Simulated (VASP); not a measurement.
Write the native input for VASP 6.6.1 that does the following.

```yaml
Task: single point
Functional: LDA
Potentials_or_basis: VASP PAW LDA potentials, release 64 (Ge_d)
Cutoff: 500 eV
k_mesh: 7 × 7 × 4
Occupations: fermi-dirac, width 0.1 eV
Spin: no spin polarisation
Dipole_correction: no
Further_INCAR_settings: ALGO = Normal; EDIFF = 1e-06; NBANDS = 21
```

The structure of Ge lies in POSCAR:

```
Ge
1.0
    1.4880529300     -2.5946896100      0.0000000000
    1.4880529300      2.5946896100      0.0000000000
    0.0000000000      0.0000000000      4.7275957900
Ge
2
Direct
    0.6665533705      0.3334466295      0.2500000005
    0.3334466295      0.6665533705      0.7499999995
```

This isn't the form of Ge at room conditions, which is diamond.

These files were run (other wordings do the same):

INCAR

```
  PREC = Accurate
  ENCUT = 500
  EDIFF = 1E-6
  ISMEAR = -1
  SIGMA = 0.1
  LREAL = False
  LASPH = True
  NELM = 120
  ALGO = Normal
  ISIF = 2
  LWAVE = False
  LCHARG = False
  NBANDS = 21
  GGA_COMPAT = False
```

KPOINTS

```
Automatic mesh
0
Gamma
  7 7 4
```

Potentials or basis: VASP PAW LDA potentials, release 64 (Ge_d).

Run with:

```bash
$ cat potpaw_LDA.64/Ge_d/POTCAR > POTCAR
$ mpirun -np 1 vasp_std > vasp.out
```

Results of the run:

```
Pressure               : -0.3 GPa
Largest force          : 0.011 eV/Å
Band gap on the k mesh : zero (bands 14 and 15 overlap by 8.29 eV)
```

Wall time 25 s on 1 thread of Intel Xeon 8481C (shared host), peak memory 0.15 GiB.
